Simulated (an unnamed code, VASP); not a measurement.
Two plane-wave programs on CaS

Contents of INCAR:

```
SYSTEM = CaS
PREC = Accurate ; ENCUT = 400
EDIFF = 1E-8 ; ISMEAR = 1
SIGMA = 0.001 ; LREAL = .FALSE.
LASPH = .TRUE. ; NELM = 120
ALGO = Normal ; ISIF = 2
LWAVE = .FALSE. ; LCHARG = .FALSE.
GGA = PE ; LEFG = .TRUE.
NBANDS = 15 ; GGA_COMPAT = .FALSE.
```

File KPOINTS:

```
Automatic mesh
0
G
  7 7 7
  0 0 0
```

File POSCAR:

```
CaS
1.0
    0.0000000000      2.8664969333      2.8664969333
    2.8664969333      0.0000000000      2.8664969333
    2.8664969333      2.8664969333      0.0000000000
Ca S
1 1
Direct
    0.0000000000      0.0000000000      0.0000000000
    0.5000000000      0.5000000000      0.5000000000
```

Input for the unnamed code:

```yaml
crystal:
  lattice:
    - [0.0, 2.8664969333, 2.8664969333]
    - [2.8664969333, 0.0, 2.8664969333]
    - [2.8664969333, 2.8664969333, 0.0]
  atoms:
    - { symbol: Ca, position: [0.0, 0.0, 0.0] }
    - { symbol: S, position: [0.5, 0.5, 0.5] }
kpoints:
  mp_grid: { grid: [7, 7, 7] }
scf:
  occupations: { method: methfessel_paxton, width: 0.001 }
hamiltonian:
  xc: pbe
  pseudopotentials: { kind: paw }
output:
  forces: true
  stress: true
  eigenvalues: true
  efg: { contact_densities: true }
```

Alike in both runs: task electric field gradients; functional PBE; k mesh 7 × 7 × 7; occupations methfessel-paxton of order 1, width 0.001 eV; no spin polarisation.

|  | VASP | unnamed code |
| --- | --- | --- |
| version | VASP 6.6.1 | unnamed code |
| potentials or method | VASP PAW PBE potentials, release 64 (Ca_sv, S) | PAW with the unnamed code's default frozen-core files, scalar-relativistic |
| plane-wave cutoff (eV) | 400 | 420 |
| valence electrons in the cell | 16 | 16 |

```csv
,VASP,unnamed code,unnamed code less VASP
gap on the k mesh at the Fermi level (eV),2.46,2.47,+0.005
pressure (GPa),-0.5,-0.6,-0.16
```

Cost of the runs:

- unnamed code: 1.4 s of wall time on 1 thread of an Intel Xeon Platinum 8488C (Sapphire Rapids), started by `dft run input.yaml --threads 1 --pin off --max-ram 2048MiB --backend cpu --events-out ev --progress --plain --runs-dir out`.

Each time is that of a single run on a shared host, so it is rough. A run may also have computed things that aren't shown. The unnamed code was a development build.
